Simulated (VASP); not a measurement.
# GaP2 (I4/mmm) in VASP: a series of runs

The runs below take GaP2 through relaxation of cell and atoms, single point, with PBE.

Everything below comes from runs of VASP 6.6.1. Logs are shortened: lines on timing, memory, paths and dates and some standing lists are left out, and cuts for length are marked.

### Step 1. The cell of the first run

The structure is tetragonal, space group I4/mmm (No. 139). Conventional cell: a = 5.215 Å, b = 5.215 Å, c = 5.329 Å, α = 90.00°, β = 90.00°, γ = 90.00°. Within 3.4 Å of Ga (site symmetry 4/mmm) lie 4 P at 2.61 Å. P (site symmetry mmm) has 2 Ga at 2.61 Å and 2 P at 2.66 Å within 3.4 Å.

The cell was generated, and may not be a known phase.

### Step 2. Relaxation of cell and atoms, PBE

Contents of INCAR:

```
PREC = Accurate
ENCUT = 500
EDIFF = 1E-7
ISMEAR = 0
SIGMA = 0.2
LREAL = False
LASPH = True
NELM = 120
ALGO = Normal
ISIF = 3
LWAVE = False
LCHARG = False
GGA = PE
IBRION = 2
NSW = 36
EDIFFG = -0.08
GGA_COMPAT = False
NELMIN = 4
```

Contents of KPOINTS:

```
regular mesh
0
Gamma
  5 5 5
```

Contents of POSCAR:

```
GaP2
1.0
   -2.6076628500      2.6076628500      2.6646727400
    2.6076628500     -2.6076628500      2.6646727400
    2.6076628500      2.6076628500     -2.6646727400
Ga P
1 2
Direct
    0.0000000000      0.0000000000      0.0000000000
    0.5000000000      0.0000000000      0.5000000000
    0.0000000000      0.5000000000      0.5000000000
```

Potentials or basis: VASP PAW PBE potentials, release 64 (Ga_d, P).

On the command line:

```bash
$ cat potpaw_PBE.64/Ga_d/POTCAR potpaw_PBE.64/P/POTCAR > POTCAR
$ mpirun -np 1 vasp_std > vasp.out
```

OUTCAR:

```text
PREC = Accurate
   ENCUT = 500
   EDIFF = 1E-7
   ISMEAR = 0
   LREAL = False
   LASPH = True
   NELM = 120
   ISIF = 3
   GGA = PE
   IBRION = 2
   NSW = 36
   EDIFFG = -0.08
   NELMIN = 4

 ion  position               nearest neighbor table
   1  0.000  0.000  0.000-   2 2.61   3 2.61   3 2.61   2 2.61
   2  0.500  0.000  0.500-   1 2.61   1 2.61   3 2.66   3 2.66
   3  0.000  0.500  0.500-   1 2.61   1 2.61   2 2.66   2 2.66

  LATTYP: Found a body centered tetragonal cell.
 ALAT       =     5.2153257000
 C/A-ratio  =     1.0218624467

  Lattice vectors:

 A1 = (  -2.6076628500,   2.6076628500,   2.6646727400)
 A2 = (   2.6076628500,  -2.6076628500,   2.6646727400)
 A3 = (   2.6076628500,   2.6076628500,  -2.6646727400)

Analysis of symmetry for initial positions (statically):
=====================================================================
 Subroutine PRICEL returns:
 Original cell was already a primitive cell.

 Routine SETGRP: Setting up the symmetry group for a
 body centered tetragonal supercell.

 Subroutine GETGRP returns: Found 16 space group operations
 (whereof 16 operations were pure point group operations)
 out of a pool of 16 trial point group operations.

The static configuration has the point symmetry D_4h.

Analysis of symmetry for dynamics (positions and initial velocities):
=====================================================================
 Subroutine PRICEL returns:
 Original cell was already a primitive cell.

 Routine SETGRP: Setting up the symmetry group for a
 body centered tetragonal supercell.

 Subroutine GETGRP returns: Found 16 space group operations
 (whereof 16 operations were pure point group operations)
 out of a pool of 16 trial point group operations.

The dynamic configuration has the point symmetry D_4h.

 Subroutine INISYM returns: Found 16 space group operations
 (whereof 16 operations are pure point group operations),
 and found     1 'primitive' translations

----------------------------------------------------------------------------------------

                                     Primitive cell

  volume of cell :      72.4781

  direct lattice vectors                    reciprocal lattice vectors
    -2.607662850  2.607662850  2.664672740     0.000000000  0.191742579  0.187640303
     2.607662850 -2.607662850  2.664672740     0.191742579  0.000000000  0.187640303
     2.607662850  2.607662850 -2.664672740     0.191742579  0.191742579  0.000000000

  length of vectors
     4.549757344  4.549757344  4.549757344     0.268279891  0.268279891  0.271164956

  position of ions in fractional coordinates (direct lattice)
     0.000000000  0.000000000  0.000000000
     0.500000000  0.000000000  0.500000000
     0.000000000  0.500000000  0.500000000

  ion indices of the primitive-cell ions
   primitive index   ion index
                 1           1
                 2           2
                 3           3

----------------------------------------------------------------------------------------

 KPOINTS: regular mesh

Automatic generation of k-mesh.
 Grid dimensions read from file:
 generate k-points for:    5    5    5

 Generating k-lattice:

  Cartesian coordinates                     Fractional coordinates (reciprocal lattice)
     0.000000000  0.038348516  0.037528061     0.200000000  0.000000000  0.000000000
     0.038348516  0.000000000  0.037528061     0.000000000  0.200000000  0.000000000
     0.038348516  0.038348516  0.000000000     0.000000000  0.000000000  0.200000000

  Length of vectors
     0.053655978  0.053655978  0.054232991

  Shift w.r.t. Gamma in fractional coordinates (k-lattice)
     0.000000000  0.000000000  0.000000000

 Subroutine IBZKPT returns following result:
 ===========================================

 Found     18 irreducible k-points:

 Following reciprocal coordinates:
            Coordinates               Weight
  0.000000  0.000000  0.000000      1.000000
  0.200000 -0.000000  0.000000      8.000000
  0.400000  0.000000 -0.000000      8.000000
  0.200000  0.200000  0.000000      8.000000
  0.400000  0.200000  0.000000     16.000000
 -0.400000  0.200000  0.000000     16.000000
[... 10 lines left out ...]
 -0.400000  0.400000  0.400000      4.000000
 -0.400000 -0.400000  0.400000      2.000000
   k-points           NKPTS =     18   k-points in BZ     NKDIM =     18   number of bands    NBANDS=     15
   number of dos      NEDOS =    301   number of ions     NIONS =      3
   total plane-waves  NPLWV =  46656
   dimension x,y,z NGX =    36 NGY =   36 NGZ =   36
   dimension x,y,z NGXF=    72 NGYF=   72 NGZF=   72
   ions per type =               1   2
   NGX,Y,Z   is equivalent  to a cutoff of  13.15, 13.15, 13.15 a.u.
   NGXF,Y,Z  is equivalent  to a cutoff of  26.31, 26.31, 26.31 a.u.
 SYSTEM =  unknown system
   PREC   = accura    normal or accurate (medium, high low for compatibility)
   ISTART =      0    job   : 0-new  1-cont  2-samecut
   ICHARG =      2    charge: 1-file 2-atom 10-const
   ISPIN  =      1    spin polarized calculation?
   LNONCOLLINEAR =      F non collinear calculations
   LSORBIT =      F    spin-orbit coupling
   LASPH  =      T    aspherical Exc in radial PAW
   ENCUT  =  500.0 eV  36.75 Ry    6.06 a.u.   8.30  8.30  8.30*2*pi/ulx,y,z
   NELM   =    120;   NELMIN=  4; NELMDL= -5     # of ELM steps
   EDIFF  = 0.1E-06   stopping-criterion for ELM
   LREAL  =      F    real-space projection
   EDIFFG = -.8E-01   stopping-criterion for IOM
   NSW    =     36    number of steps for IOM
   IBRION =      2    ionic relax: 0-MD 1-quasi-New 2-CG
   NFREE  =      1    steps in history (QN), initial steepest desc. (CG)
   ISIF   =      3    stress and relaxation
   ISYM   =      2    0-nonsym 1-usesym 2-fastsym
   POTIM  = 0.5000    time-step for ionic-motion
   TEBEG  =    0.0;   TEEND  =   0.0 temperature during run
   PSTRESS=    0.0 pullay stress
   NELECT =      23.0000    total number of electrons
   NUPDOWN=      -1.0000    fix difference up-down
   EMIN   =  10.00;   EMAX   =-10.00  energy-range for DOS
   EFERMI =   0.00;   METHOD = LEGACY
   ISMEAR =     0;   SIGMA  =   0.20  broadening in eV -4-tet -1-fermi 0-gaus
   EFERMI_NEDOS =   21; number of points for ismear=-14 and -15
   IALGO  =     38    algorithm
   IMIX   =      4    mixing-type and parameters
     AMIX     =   0.40;   BMIX     =  1.00
     AMIX_MAG =   1.60;   BMIX_MAG =  1.00
  volume/ion in A,a.u.               =      24.16       163.04
  Fermi-wavevector in a.u.,A,eV,Ry     =   1.116645  2.110153 16.965056  1.246896
  Thomas-Fermi vector in A             =   2.253261
   LORBIT       =      0    0 simple, 1 ext, 2 COOP (PROOUT), +10 PAW based schemes
   GGA     = PE    functional components
   LHFCALC =     F    Hartree Fock is set to
   AEXX    =    0.0000 exact exchange contribution
   IVDW    =     0    specifies the selected vdW correction
   LEPSILON=     F    determine dielectric tensor
   LRPA    =     F    only Hartree local field effects (RPA)
 conjugate gradient relaxation of ions
 non-spin polarized calculation
 Gauss-broadening in eV      SIGMA  =   0.20
  energy-cutoff  :      500.00
  volume of cell :       72.48
 maximum number of plane-waves:      1866
 NGX is ok and might be reduce to    36

--------------------------------------- Ionic step        1  -------------------------------------------

 number of electron      22.9999999 magnetization

 Free energy of the ion-electron system (eV)
  ---------------------------------------------------
  ext. energy  EPLUGINS =         0.00000000
  ---------------------------------------------------
  free energy    TOTEN  =       -11.84731183 eV

  energy without entropy =      -11.79728465  energy(sigma->0) =      -11.82229824

 E-fermi :   3.4212     XC(G=0):  -9.1994

 val. band max:        3.3886235038   @ k =  -0.2000   0.2000   0.0000
 cond. band min:       3.4536271477   @ k =   0.2000   0.2000   0.0000
 fundamental gap:      0.0650036439
 Fermi energy:         3.4211983855

 k-point     1 :       0.0000    0.0000    0.0000
  band No.  band energies     occupation
      1     -11.3862      2.00000
      2     -11.3176      2.00000
      3     -11.3176      2.00000
      4     -11.3024      2.00000
      5     -11.2166      2.00000
      6      -8.5339      2.00000
      7      -3.4373      2.00000
      8      -0.1270      2.00000
      9       0.8370      2.00000
     10       1.0051      2.00000
     11       1.0051      2.00000
     12       3.2019      1.87909
     13       3.2019      1.87909
     14       6.5673      0.00000
     15       7.9452      0.00000
[... 338 lines left out ...]
  energy  without entropy=      -11.7972846513  energy(sigma->0) =      -11.82229824

--------------------------------------- Ionic step        2  -------------------------------------------

 number of electron      23.0000006 magnetization

 E-fermi :   5.0252     XC(G=0):  -9.9790

 val. band max:        4.9409197345   @ k =  -0.4000  -0.4000   0.2000
 cond. band min:       5.0335302501   @ k =  -0.2000  -0.4000   0.2000
 fundamental gap:      0.0926105156
 Fermi energy:         5.0251718609

 k-point     1 :       0.0000    0.0000    0.0000
  band No.  band energies     occupation
      1      -9.8528      2.00000
      2      -9.7790      2.00000
      3      -9.7479      2.00000
      4      -9.7479      2.00000
      5      -9.6619      2.00000
      6      -8.1119      2.00000
      7      -0.9059      2.00000
      8       0.4785      2.00000
      9       2.3152      2.00000
     10       2.3152      2.00000
     11       2.7102      2.00000
     12       4.7938      1.89814
     13       4.7938      1.89814
     14       8.5166      0.00000
     15       9.2216      0.00000
[... 449 lines left out ...]
  energy  without entropy=      -12.2887274700  energy(sigma->0) =      -12.31278511

--------------------------------------- Ionic step        6  -------------------------------------------

 number of electron      22.9999991 magnetization

 Free energy of the ion-electron system (eV)
  ---------------------------------------------------
  ext. energy  EPLUGINS =         0.00000000
  ---------------------------------------------------
  free energy    TOTEN  =       -12.34360792 eV

  energy without entropy =      -12.29842713  energy(sigma->0) =      -12.32101753

 E-fermi :   5.3060     XC(G=0): -10.0672

 val. band max:        5.2946153503   @ k =  -0.2000   0.2000   0.2000
 cond. band min:       5.3141354642   @ k =  -0.2000  -0.4000   0.2000
 fundamental gap:      0.0195201139
 Fermi energy:         5.3059530752

 k-point     1 :       0.0000    0.0000    0.0000
  band No.  band energies     occupation
      1      -9.5747      2.00000
      2      -9.4831      2.00000
      3      -9.4630      2.00000
      4      -9.4630      2.00000
      5      -9.3846      2.00000
      6      -8.2258      2.00000
      7      -0.2531      2.00000
      8       0.1028      2.00000
      9       2.4353      2.00000
     10       2.4353      2.00000
     11       2.5775      2.00000
     12       5.1680      1.67055
     13       5.1680      1.67055
     14       8.9454      0.00000
     15       9.3377      0.00000
[... 334 lines left out ...]
  FREE ENERGIE OF THE ION-ELECTRON SYSTEM (eV)
  ---------------------------------------------------
  free  energy   TOTEN  =       -12.3436079230 eV

  energy  without entropy=      -12.2984271298  energy(sigma->0) =      -12.32101753

 reached required accuracy - stopping structural energy minimisation
```

It took 2.3 min on 1 thread of Intel Xeon 8481C, shared host; peak memory 0.22 GiB.

What came out:

* Free energy: -12.3436 eV
* Relaxed volume: 19.75 Å³/atom
* Relaxed cell: a = 4.262 Å, b = 4.262 Å, c = 4.262 Å, α = 107.11°, β = 107.11°, γ = 114.30°
* Space group after relaxing (to 0.1 Å): I4/mmm (No. 139)
* Energy gained by relaxing: 165.4 meV/atom
* Ionic steps: 6
* Pressure after relaxing: -0.2 GPa
* Band gap on the k mesh: zero (an odd number of electrons rules out a gap without spin polarisation)

Stress tensor (GPa, compression positive):
```
-0.24  0.00  0.00
 0.00 -0.24  0.00
 0.00  0.00 -0.15
```

The path:
| step | energy change (eV) | largest force (eV/Å) | pressure (GPa) | volume (Å³) |
| --- | --- | --- | --- | --- |
| 1 | 0.0000 | 0.0000 | -7.97 | 72.48 |
| 2 | -0.4609 | 0.0000 | -1.30 | 60.54 |
| 3 | -0.4746 | 0.0000 | 0.24 | 58.78 |
| 4 | -0.4752 | 0.0000 | 0.63 | 58.38 |
| 5 | -0.4895 | 0.0000 | 0.24 | 58.77 |
| 6 | -0.4963 | 0.0000 | -0.21 | 59.26 |

Final structure:
```
Ga P
1.0
    -2.53152    2.53152    2.31178
     2.53152   -2.53152    2.31178
     2.53152    2.53152   -2.31178
Ga P
1 2
Direct
  0.00000 0.00000 0.00000
  0.50000 0.00000 0.50000
  0.00000 0.50000 0.50000
```

Levels at points of the mesh, in eV from the Fermi level:
| k point | band 8 | band 9 | band 10 | band 11 | band 12 | band 13 | band 14 | band 15 |
| --- | --- | --- | --- | --- | --- | --- | --- | --- |
| (0.00, 0.00, 0.00) | -5.20 | -2.87 | -2.87 | -2.73 | -0.14 | -0.14 | 3.64 | 4.03 |

Caveat: the volume moved by over 15 % at a fixed basis, so the end points are rough; an odd number of electrons without spin polarisation forces a metal; a magnetic or distorted state may lie lower.

### Step 3. Single point, PBE

This run uses another cell than the first one, of 19.68 Å³/atom.

Contents of INCAR:

```
SYSTEM = GaP2
PREC = Accurate
ENCUT = 500
EDIFF = 1E-6
ISMEAR = 0
SIGMA = 0.2
LREAL = .False.
LASPH = .True.
NELM = 120
ALGO = Normal
ISIF = 2
LWAVE = .False.
LCHARG = .False.
GGA = PE
NBANDS = 18
GGA_COMPAT = .False.
```

Contents of KPOINTS:

```
regular mesh
0
Gamma
  5 5 5
  0 0 0
```

Contents of POSCAR:

```
GaP2
1.0
   -2.5259622914      2.5259622914      2.3131003141
    2.5259622914     -2.5259622914      2.3131003141
    2.5259622914      2.5259622914     -2.3131003141
Ga P
1 2
Direct
    0.0000000000      0.0000000000      0.0000000000
    0.5000000000      0.0000000000      0.5000000000
    0.0000000000      0.5000000000      0.5000000000
```

Potentials or basis: VASP PAW PBE potentials, release 64 (Ga_d, P).

On the command line:

```bash
$ cat potpaw_PBE.64/Ga_d/POTCAR potpaw_PBE.64/P/POTCAR > POTCAR
$ mpirun -np 1 vasp_std > vasp.out
```

Run time: 12 s. Hardware: 1 thread of Intel Xeon (Emerald Rapids), shared host; peak memory 0.18 GiB.

The run converged. Its results:

```
Free energy            : -12.3421 eV
Pressure               : 0.0 GPa
Band gap on the k mesh : zero (an odd number of electrons rules out a gap without spin polarisation)
```

Stress tensor (GPa, compression positive):
```
 0.03  0.00  0.00
 0.00  0.03  0.00
 0.00  0.00 -0.11
```

Levels at points of the mesh, in eV from the Fermi level:
```tsv
k point	band 7	band 8	band 9	band 10	band 11	band 12	band 13	band 14	band 15	band 16
(0.00, 0.00, 0.00)	-5.56	-5.19	-2.87	-2.87	-2.70	-0.15	-0.15	3.64	3.96	4.13
```

Caveat: the k points lie up to 0.37 Å⁻¹ apart, too coarse for converged energies and pressures of a metal; an odd number of electrons without spin polarisation forces a metal; a magnetic or distorted state may lie lower.

### Step 4. Single point, PBE

This run uses another cell than the first one, of 18.49 Å³/atom.

Contents of INCAR:

```
SYSTEM = GaP2
  ALGO = Normal
  EDIFF = 1E-6
  ENCUT = 500
  GGA = PE
  GGA_COMPAT = .FALSE.
  ISIF = 2
  ISMEAR = 0
  LASPH = .TRUE.
  LCHARG = .FALSE.
  LREAL = .FALSE.
  LWAVE = .FALSE.
  NBANDS = 18
  NELM = 120
  PREC = Accurate
  SIGMA = 0.2
```

Contents of KPOINTS:

```
k-points
0
G
  6 6 6
  0 0 0
```

Contents of POSCAR:

```
GaP2
1.0
   -2.4565918381      2.4565918381      2.2985265053
    2.4565918381     -2.4565918381      2.2985265053
    2.4565918381      2.4565918381     -2.2985265053
Ga P
1 2
Direct
    0.0000000000      0.0000000000      0.0000000000
    0.7500000000      0.2500000000      0.5000000000
    0.2500000000      0.7500000000      0.5000000000
```

On the command line:

```bash
$ cat potpaw_PBE.64/Ga_d/POTCAR potpaw_PBE.64/P/POTCAR > POTCAR
$ mpirun -np 1 vasp_std > vasp.out
```

Run time: 21 s. Hardware: 1 thread of Intel Xeon 8481C, shared host; peak memory 0.18 GiB.

Results (log left out):

```yaml
Free_energy: -12.6313 eV
Pressure: 0.2 GPa
Band_gap_on_the_k_mesh: zero (an odd number of electrons rules out a gap without spin polarisation)
```

Stress tensor (GPa, compression positive):
```
0.10 0.00 0.00
0.00 0.10 0.00
0.00 0.00 0.53
```

Levels at points of the mesh, in eV from the Fermi level:
```csv
k point,band 7,band 8,band 9,band 10,band 11,band 12,band 13,band 14,band 15,band 16
"(0.00, 0.00, 0.00)",-5.58,-5.49,-2.60,-2.60,-2.29,-0.13,-0.13,2.58,2.72,2.72
"(0.50, 0.00, 0.00)",-11.40,-5.27,-3.62,-2.92,-1.98,1.17,1.21,2.58,3.53,6.59
"(0.50, 0.50, 0.00)",-8.18,-6.38,-6.31,-2.07,-1.13,0.58,2.75,3.01,3.79,5.48
"(0.50, 0.50, 0.50)",-7.74,-7.55,-5.80,-5.80,-3.40,2.54,2.54,5.66,6.33,6.33
```

Caveat: an odd number of electrons without spin polarisation forces a metal; a magnetic or distorted state may lie lower.

### Step 5. The runs side by side

| task | cell | k mesh | gap on the mesh (eV) | pressure (GPa) |
| --- | --- | --- | --- | --- |
| relaxation of cell and atoms | relaxed from a = 4.550 Å, angles 110.1, 110.1, 108.3°, 3 atoms, atomic positions A | 5 × 5 × 5 | none | -0.2 |
| single point | a = 4.256 Å, angles 107.2, 107.2, 114.2°, 3 atoms, atomic positions A | 5 × 5 × 5 | none | 0.0 |
| single point | a = 4.166 Å, angles 107.7, 107.7, 113.0°, 3 atoms, atomic positions B | 6 × 6 × 6 | none | 0.2 |

Alike in all rows: level PBE; potentials or basis VASP PAW PBE potentials, release 64 (Ga_d, P); no spin polarisation; cutoff (eV) 500; smearing gaussian 0.2 eV.

Caveats: some runs use coarse meshes; an odd number of electrons without spin polarisation forces a metal; a magnetic or distorted state may lie lower; the volume moved by over 15 % at a fixed basis, so the end points are rough (at least some runs).

Absolute energies hang on the potentials; compare differences alone.

The gap in the log of VASP goes by the Fermi energy; the results here count the filled bands.